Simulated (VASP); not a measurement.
# PtSe2 in VASP: a series of runs

The runs below take PtSe2 through single point, with PBE+D3(BJ).

All numbers are computed with VASP 6.6.1; they aren't measurements. Logs are shortened: lines on timing, memory, paths and dates and some standing lists are left out, and cuts for length are marked.

## (1) The cell of the first run

The cell holds a slab with vacuum, 6 atoms: a = 3.707 Å, b = 3.707 Å, c = 43.198 Å, α = 90.00°, β = 90.00°, γ = 120.00°.

## (2) Single point, PBE+D3(BJ)

INCAR

```
SYSTEM = PtSe2
  PREC = Accurate
  ENCUT = 520
  EDIFF = 1E-7
  ISMEAR = 0
  SIGMA = 0.02
  LREAL = .FALSE.
  LASPH = .TRUE.
  NELM = 80
  ALGO = Normal
  ISIF = 2
  LWAVE = .FALSE.
  LCHARG = .FALSE.
  LDIPOL = .TRUE.
  IDIPOL = 3
  DIPOL = 0.5 0.5 0.500
  GGA = PE
  IVDW = 12
  NBANDS = 31
```

KPOINTS

```
Automatic mesh
0
G
  12 12 1
  0 0 0
```

POSCAR

```
PtSe2
1.0
    3.7068661496      0.0000000000      0.0000000000
   -1.8534330748      3.2102402540      0.0000000000
    0.0000000000      0.0000000000     43.1977133350
Se Pt
4 2
Direct
    0.6666666667      0.3333333333      0.4078499469
    0.3333333333      0.6666666667      0.4690221555
    0.6666666667      0.3333333333      0.5308730790
    0.0000000000      0.0000000000      0.5921801041
    0.0000000000      0.0000000000      0.4386469606
    0.3333333333      0.6666666667      0.5614277538
```

Potentials or basis: VASP PAW PBE potentials, release 64 (Se, Pt).

Command:

```console
> cat potpaw_PBE.64/Se/POTCAR potpaw_PBE.64/Pt/POTCAR > POTCAR
> mpirun -np 1 vasp_std > vasp.out
```

OUTCAR:

```text
SYSTEM = PtSe2
   PREC = Accurate
   ENCUT = 520
   EDIFF = 1E-7
   ISMEAR = 0
   LREAL = .FALSE.
   LASPH = .TRUE.
   NELM = 80
   ISIF = 2
   GGA = PE
   IVDW = 12
 IVDW          = 12

 ion  position               nearest neighbor table
   1  0.667  0.333  0.408-   5 2.52   5 2.52   5 2.52
   2  0.333  0.667  0.469-   5 2.51   5 2.51   5 2.51
   3  0.667  0.333  0.531-   6 2.51   6 2.51   6 2.51
   4  0.000  0.000  0.592-   6 2.52   6 2.52   6 2.52
   5  0.000  0.000  0.439-   2 2.51   2 2.51   2 2.51   1 2.52   1 2.52   1 2.52
   6  0.333  0.667  0.561-   3 2.51   3 2.51   3 2.51   4 2.52   4 2.52   4 2.52

  LATTYP: Found a hexagonal cell.
 ALAT       =     3.7068661496
 C/A-ratio  =    11.6534321963

  Lattice vectors:

 A1 = (   3.7068661496,   0.0000000000,   0.0000000000)
 A2 = (  -1.8534330748,   3.2102402540,   0.0000000000)
 A3 = (   0.0000000000,   0.0000000000,  43.1977133350)

Analysis of symmetry for initial positions (statically):
=====================================================================
 Subroutine PRICEL returns:
 Original cell was already a primitive cell.

 Routine SETGRP: Setting up the symmetry group for a
 hexagonal supercell.

 Subroutine GETGRP returns: Found  6 space group operations
 (whereof  6 operations were pure point group operations)
 out of a pool of 24 trial point group operations.

The static configuration has the point symmetry C_3v.

Analysis of symmetry for dynamics (positions and initial velocities):
=====================================================================
 Subroutine PRICEL returns:
 Original cell was already a primitive cell.

 Routine SETGRP: Setting up the symmetry group for a
 hexagonal supercell.

 Subroutine GETGRP returns: Found  6 space group operations
 (whereof  6 operations were pure point group operations)
 out of a pool of 24 trial point group operations.

The dynamic configuration has the point symmetry C_3v.

 Subroutine INISYM returns: Found  6 space group operations
 (whereof  6 operations are pure point group operations),
 and found     1 'primitive' translations

----------------------------------------------------------------------------------------

                                     Primitive cell

  volume of cell :     514.0498

  direct lattice vectors                    reciprocal lattice vectors
     3.706866150  0.000000000  0.000000000     0.269769654  0.155751583  0.000000000
    -1.853433075  3.210240254  0.000000000     0.000000000  0.311503165  0.000000000
[... 100 lines left out ...]
   EMIN   =  10.00;   EMAX   =-10.00  energy-range for DOS
   EFERMI =   0.00;   METHOD = LEGACY
   ISMEAR =     0;   SIGMA  =   0.02  broadening in eV -4-tet -1-fermi 0-gaus
   EFERMI_NEDOS =   21; number of points for ismear=-14 and -15
   IALGO  =     38    algorithm
   IMIX   =      4    mixing-type and parameters
     AMIX     =   0.40;   BMIX     =  1.00
     AMIX_MAG =   1.60;   BMIX_MAG =  1.00
  volume/ion in A,a.u.               =      85.67       578.16
  Fermi-wavevector in a.u.,A,eV,Ry     =   0.721479  1.363399  7.082277  0.520533
  Thomas-Fermi vector in A             =   1.811198
   LORBIT       =      0    0 simple, 1 ext, 2 COOP (PROOUT), +10 PAW based schemes
   GGA     = PE    functional components
   LHFCALC =     F    Hartree Fock is set to
   AEXX    =    0.0000 exact exchange contribution
   IVDW    =    12    specifies the selected vdW correction
   LEPSILON=     F    determine dielectric tensor
   LRPA    =     F    only Hartree local field effects (RPA)
 non-spin polarized calculation
 Gauss-broadening in eV      SIGMA  =   0.02
  energy-cutoff  :      520.00
  volume of cell :      514.05
 maximum number of plane-waves:     13902
 NGX is ok and might be reduce to    28

 dipolmoment           0.000000      0.000000      0.005774 electrons x Angstroem

 number of electron      43.9999999 magnetization

 dipolmoment           0.000000      0.000000     -0.006604 electrons x Angstroem

 Free energy of the ion-electron system (eV)
  ---------------------------------------------------
  ext. energy  EPLUGINS =         0.00000000
  ---------------------------------------------------
  free energy    TOTEN  =       -28.50919757 eV

  energy without entropy =      -28.50919757  energy(sigma->0) =      -28.50919757

 E-fermi :  -2.2424     XC(G=0):  -2.8548

 val. band max:       -2.3576676799   @ k =   0.0833   0.0833   0.0000
 cond. band min:      -1.8678143113   @ k =   0.2500   0.0000   0.0000
 fundamental gap:      0.4898533686
 Fermi energy:        -2.2423981906

 k-point     1 :       0.0000    0.0000    0.0000
  band No.  band energies     occupation
      1     -17.2934      2.00000
      2     -17.0194      2.00000
      3     -15.5762      2.00000
      4     -15.1555      2.00000
      5      -8.6639      2.00000
      6      -8.1928      2.00000
[... 635 lines left out ...]
     30       5.1600      0.00000
     31       5.1949      0.00000

------------------------ aborting loop because EDIFF is reached ----------------------------------------

 vacuum level on the upper side and lower side of the slab       (xc-potential included)        -0.113        -0.013

 Edisp (eV)   -2.24408

 E8    (eV) :    -0.9972

  FORCE on cell =-STRESS in cart. coord.  units (eV):
  Direction    XX          YY          ZZ          XY          YZ          ZX
  --------------------------------------------------------------------------------------
  -------------------------------------------------------------------------------------
  Total       0.40257     0.40257    -0.04438     0.00000     0.00000     0.00000
  in kB       1.25473     1.25473    -0.13833     0.00000     0.00000     0.00000
  external pressure =        0.79 kB  Pullay stress =        0.00 kB

 VOLUME and BASIS-vectors are now :
 -----------------------------------------------------------------------------
  energy-cutoff  :      520.00
  volume of cell :      514.05
      direct lattice vectors                 reciprocal lattice vectors
     3.706866150  0.000000000  0.000000000     0.269769654  0.155751583  0.000000000
    -1.853433075  3.210240254  0.000000000     0.000000000  0.311503165  0.000000000
     0.000000000  0.000000000 43.197713335     0.000000000  0.000000000  0.023149373

 POSITION                                       TOTAL-FORCE (eV/Angst)
 -----------------------------------------------------------------------------------
      1.85343      1.07008     17.61819        -0.000000      0.000000      0.008438
     -0.00000      2.14016     20.26068        -0.000000     -0.000000      0.004773
      1.85343      1.07008     22.93250        -0.000000     -0.000000     -0.005396
      0.00000      0.00000     25.58083         0.000000     -0.000000     -0.003814
      0.00000      0.00000     18.94855        -0.000000     -0.000000     -0.010338
     -0.00000      2.14016     24.25240         0.000000      0.000000      0.006337
 -----------------------------------------------------------------------------------
    total drift:                                0.000000     -0.000000      0.000418

  FREE ENERGIE OF THE ION-ELECTRON SYSTEM (eV)
  ---------------------------------------------------
  free  energy   TOTEN  =       -30.7532754289 eV

  energy  without entropy=      -30.7532754289  energy(sigma->0) =      -30.75327543

 vacuum level on the upper side and lower side of the slab         2.529         2.630
```

stdout:

```text
POSCAR found type information on POSCAR SePt
 POSCAR found :  2 types and       6 ions
 scaLAPACK will be used
 LDA part: xc-table for (Slater+PW92), standard interpolation
 POSCAR, INCAR and KPOINTS ok, starting setup
 FFT: planning ... GRIDC
 FFT: planning ... GRID_SOFT
 FFT: planning ... GRID
 WAVECAR not read
 entering main loop
```

Run time: 28 min. Hardware: 1 thread of Intel Xeon 8259CL, shared host; peak memory 0.7 GiB.

Results:

- Free energy: -30.7533 eV
- Largest force: 0.010 eV/Å
- Band gap on the k mesh: 0.49 eV (least direct gap 1.12 eV)
- Dispersion energy per atom: -0.374 eV

Forces in eV/Å, atoms in the order of the input:
```
Se   0.000  0.000  0.008
Se   0.000  0.000  0.005
Se   0.000  0.000 -0.005
Se   0.000  0.000 -0.004
Pt   0.000  0.000 -0.010
Pt   0.000  0.000  0.006
```

Caveat: spin-orbit coupling is left out, which moves the levels of the heavy elements.

## (3) Single point, PBE+D3(BJ)

INCAR

```
PREC = Accurate
ENCUT = 520
EDIFF = 1E-6
ISMEAR = 0
SIGMA = 0.02
LREAL = False
LASPH = True
NELM = 60
ALGO = Normal
ISIF = 2
LWAVE = False
LCHARG = True
LDIPOL = True
IDIPOL = 3
DIPOL = 0.5 0.5 0.500
GGA = PE
IVDW = 12
LELF = True
LVHAR = True
LVACPOTAV = True
NBANDS = 31
```

KPOINTS

```
regular mesh
0
Gamma
  12 12 1
```

POSCAR

```
PtSe2
1.0
    3.7068661496      0.0000000000      0.0000000000
   -1.8534330748      3.2102402540      0.0000000000
    0.0000000000      0.0000000000     43.1977133350
Se Pt
4 2
Direct
    0.6666666667      0.3333333333      0.4078197478
    0.3333333333      0.6666666667      0.4691267931
    0.0000000000      0.0000000000      0.5309779796
    0.3333333333      0.6666666667      0.5921502090
    0.0000000000      0.0000000000      0.4385720685
    0.6666666667      0.3333333333      0.5613532019
```

Potentials or basis: VASP PAW PBE potentials, release 64 (Se, Pt).

Command:

```console
> cat potpaw_PBE.64/Se/POTCAR potpaw_PBE.64/Pt/POTCAR > POTCAR
> mpirun -np 1 vasp_std > vasp.out
```

Run time: 24 min. Hardware: 1 thread of Intel Xeon 8259CL, shared host; peak memory 0.71 GiB.

It converged, with:

```
Free energy                            : -30.7533 eV
Largest force                          : 0.010 eV/Å
Band gap on the k mesh                 : 0.49 eV (least direct gap 1.12 eV)
Dispersion energy per atom             : -0.374 eV
Ionisation potential of the upper face : 5.04 eV
```

Forces on the atoms (eV/Å):
```
Se   0.000  0.000  0.004
Se   0.000  0.000  0.005
Se   0.000  0.000 -0.005
Se   0.000  0.000 -0.009
Pt   0.000  0.000 -0.006
Pt   0.000  0.000  0.010
```

Levels at points of the mesh, in eV from the valence-band top:
| k point | band 20 | band 21 | band 22 | band 23 | band 24 | band 25 |
| --- | --- | --- | --- | --- | --- | --- |
| (0.00, 0.00, 0.00) | -0.63 | -0.63 | -0.32 | 2.09 | 2.09 | 2.37 |
| (0.50, 0.00, 0.00) | -2.39 | -2.34 | -1.95 | 1.58 | 1.70 | 1.81 |

Caveat: spin-orbit coupling is left out, which moves the levels of the heavy elements.
